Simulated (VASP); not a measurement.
Here is a VASP 6.6.1 calculation.

Contents of INCAR:

```
ALGO     = Normal         # electronic algorithm
EDIFF    = 1E-6           # SCF threshold, eV
ENCUT    = 520            # plane-wave cutoff, eV
GGA      = PE             # functional
ISIF     = 2              # what is computed and relaxed
ISMEAR   = 0              # smearing method
IVDW     = 12             # dispersion correction
LASPH    = T              # aspherical terms in the spheres
LCHARG   = T              # write CHGCAR
LELF     = T              # ELF
LREAL    = F              # projectors in reciprocal space
LVHAR    = T            
LWAVE    = F              # write WAVECAR
NBANDS   = 11             # bands
NELM     = 80             # most SCF steps
PREC     = Accurate       # precision mode
SIGMA    = 0.05           # smearing width, eV
```

KPOINTS

```
k-points
0
Gamma
  15 15 15
```

The input POSCAR:

```
C
1.0
    1.2324809262      0.7115731945      3.3609366220
   -1.2324809262      0.7115731945      3.3609366220
    0.0000000000     -1.4231463891      3.3609366220
C
2
Direct
    0.1712717667      0.1712717667      0.1501917146
    0.8287282333      0.8287282333      0.8498082854
```

Potentials or basis: VASP PAW PBE potentials, release 64 (C).

Run with:

```sh
$ cat potpaw_PBE.64/C/POTCAR > POTCAR
$ mpirun -np 1 vasp_std > vasp.out
```

(1) Estimate the pressure.

(2) Predict the largest force.

(3) Estimate the dispersion energy per atom.

## Answers

(1) 1.8 GPa.

(2) 3.077 eV/Å.

(3) -0.156 eV.

Caveat: the cell differs from its parent crystal (atoms displaced along several vibrational modes); the stress differs along the axes, from -3 to 9 GPa; forces of over 1 eV/Å act on the atoms, so gaps and moduli don't describe the material at rest.

Run time: the PBE+D3(BJ) single point behind this (2 atoms in its input) took 2.2 min of wall time on one MPI rank of Intel Xeon Platinum 8488C (Sapphire Rapids). The host was shared with other jobs, which can slow a run.
